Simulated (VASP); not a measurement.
## Al3C: single point with PBE

System: Al3C, a slab with vacuum.

```
Al C
1.0
     2.85676    0.00000    0.00000
     0.00000    2.85676    0.00000
     0.00000    0.00000   19.67470
Al C
3 1
Cartesian
  1.4284 1.4284 4.0000
  0.0000 0.0000 6.0848
  1.4284 1.4284 8.1747
  1.4284 1.9045 10.0640
```

| Quantity | Value |
| --- | --- |
| Program | VASP 6.6.1 |
| Task | single point |
| Functional | PBE |
| Potentials or basis | VASP PAW PBE potentials, release 64 (Al, C) |
| Cutoff | 520 eV |
| k mesh | 9 × 9 × 1 |
| Occupations | gaussian, width 0.1 eV |
| Spin | no spin polarisation |

* Largest force: 0.565 eV/Å
* Band gap on the k mesh: zero (an odd number of electrons rules out a gap without spin polarisation)

Forces on the atoms (eV/Å):
```
Al   0.000  0.026  0.001
Al   0.000  0.055  0.082
Al   0.000 -0.557 -0.094
C    0.000  0.476  0.011
```

Levels at points of the mesh, in eV from the Fermi level:
| k point | band 3 | band 4 | band 5 | band 6 | band 7 | band 8 | band 9 | band 10 | band 11 | band 12 |
| --- | --- | --- | --- | --- | --- | --- | --- | --- | --- | --- |
| (0.00, 0.00, 0.00) | -7.64 | -4.30 | -1.82 | 1.01 | 2.46 | 2.47 | 3.65 | 5.25 | 6.08 | 6.38 |

Run time: 92 s on 1 thread of Intel Xeon 8481C (shared host), peak memory 0.29 GiB.
